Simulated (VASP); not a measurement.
BeC2, 3 atoms in the cell. Symmetry: I4/mmm, No. 139, tetragonal system. The conventional cell has a = 3.551 Å, b = 3.551 Å, c = 4.642 Å, α = 90.00°, β = 90.00°, γ = 90.00°. Within 2.3 Å of Be (site symmetry 4/mmm) lie 2 C at 1.70 Å. Within 1.7 Å of C (site symmetry 4mm) lie 1 C at 1.24 Å and 1 Be at 1.70 Å. 

- Program: VASP 6.6.1
- Task: relaxation of cell and atoms
- Functional: LDA
- Potentials or basis: VASP PAW LDA potentials, release 64 (Be, C)
- Cutoff: 600 eV
- k mesh: 12 × 12 × 12
- Occupations: gaussian, width 0.01 eV
- Spin: no spin polarisation
- Dipole correction: no
- Further INCAR settings: ALGO = Normal; EDIFF = 1e-07; IBRION = 2; EDIFFG = -0.001; NSW = 80; ISIF = 3

Potentials or basis: VASP PAW LDA potentials, release 64 (Be, C).

Run with:

```console
$ cat potpaw_LDA.64/Be/POTCAR potpaw_LDA.64/C/POTCAR > POTCAR
$ mpirun -np 1 vasp_std > vasp.out
```

Hardware: 1 thread of Intel Xeon 8481C, on a shared host.

Task: How long does it take, and how much memory?

Result: It took 7.4 min on 1 thread of Intel Xeon 8481C, on a shared host, peak memory 0.18 GiB. Counts: scf iterations 59, k points 163, ion steps 11.
